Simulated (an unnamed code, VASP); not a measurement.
## Two plane-wave programs on MgO

INCAR

```
PREC = Accurate
ENCUT = 600
EDIFF = 1E-6
ISMEAR = 0
SIGMA = 0.05
LREAL = False
LASPH = True
NELM = 120
ALGO = Normal
ISIF = 2
LWAVE = False
LCHARG = False
GGA = PE
NBANDS = 16
GGA_COMPAT = False
```

The input KPOINTS:

```
Automatic mesh
0
Gamma
  9 9 6
```

File POSCAR:

```
MgO
1.0
    3.5209170554      0.0000000000      0.0000000000
   -1.7604585277      3.0492036146      0.0000000000
    0.0000000000      0.0000000000      4.0267000000
Mg O
2 2
Direct
    0.6666666667      0.3333333333      0.7500000000
    0.3333333333      0.6666666667      0.2500000000
    0.6666666667      0.3333333333      0.2500000000
    0.3333333333      0.6666666667      0.7500000000
```

Input for the unnamed code:

```yaml
crystal:
  lattice:
    - [3.5209170554, 0.0, 0.0]
    - [-1.7604585277, 3.0492036146, 0.0]
    - [0.0, 0.0, 4.0267]
  atoms:
    - { symbol: Mg, position: [0.6666666667, 0.3333333333, 0.75] }
    - { symbol: Mg, position: [0.3333333333, 0.6666666667, 0.25] }
    - { symbol: O, position: [0.6666666667, 0.3333333333, 0.25] }
    - { symbol: O, position: [0.3333333333, 0.6666666667, 0.75] }
basis:
  ecutwfc: 520.0
kpoints:
  mp_grid: { grid: [9, 9, 6] }
hamiltonian:
  xc: pbe
scf:
  occupations: { method: gaussian, width: 0.05 }
output:
  forces: true
  stress: true
  eigenvalues: true
```

Alike in both runs: task single point; functional PBE; k mesh 9 × 9 × 6; occupations gaussian, width 0.05 eV; no spin polarisation.

|  | VASP | unnamed code |
| --- | --- | --- |
| version | VASP 6.6.1 | unnamed code |
| potentials or method | VASP PAW PBE potentials, release 64 (Mg, O) | scalar-relativistic, plane waves, PAW |
| plane-wave cutoff (eV) | 600 | 520 |
| valence electrons in the cell | 16 | 32 |

VASP gave:

| Property | Result |
| --- | --- |
| gap on the k mesh at the Fermi level (eV) | 3.58 |
| least direct gap on the mesh (eV) | 3.58 |
| pressure (GPa) | 7.3 |
| traceless stress, the component that is largest in VASP (GPa) | 7.90 |

**Question.** Estimate the unnamed code's values.

**Answer.** gap on the k mesh at the Fermi level (eV): 3.59; least direct gap on the mesh (eV): 3.59; pressure (GPa): 8.1; traceless stress, the component that is largest in VASP (GPa): 7.94.

With one functional, cell and mesh, what is left measures potentials, basis and numerics. VASP's potentials hold 16 valence electrons a cell and the unnamed code's 32, so a difference there can come from the potentials and not from the codes.

How long it took:

|  | unnamed code | VASP |
| --- | --- | --- |
| wall time | 2.5 s | not given |
| run on | 1 thread | 1 core |
| processor | Arm Neoverse V2 | Intel Xeon 8259CL |
| launch command | `dft run input.yaml --threads 1 --pin off --max-ram 2048MiB --backend cpu --events-out ev --progress --plain --runs-dir out` | `mpirun -np 1 vasp_std > vasp.out` |

Each run was timed once on a host shared with other jobs, which can slow it. A time includes anything else that the run computed. The unnamed code was a development build. These times show the scale of the cost.
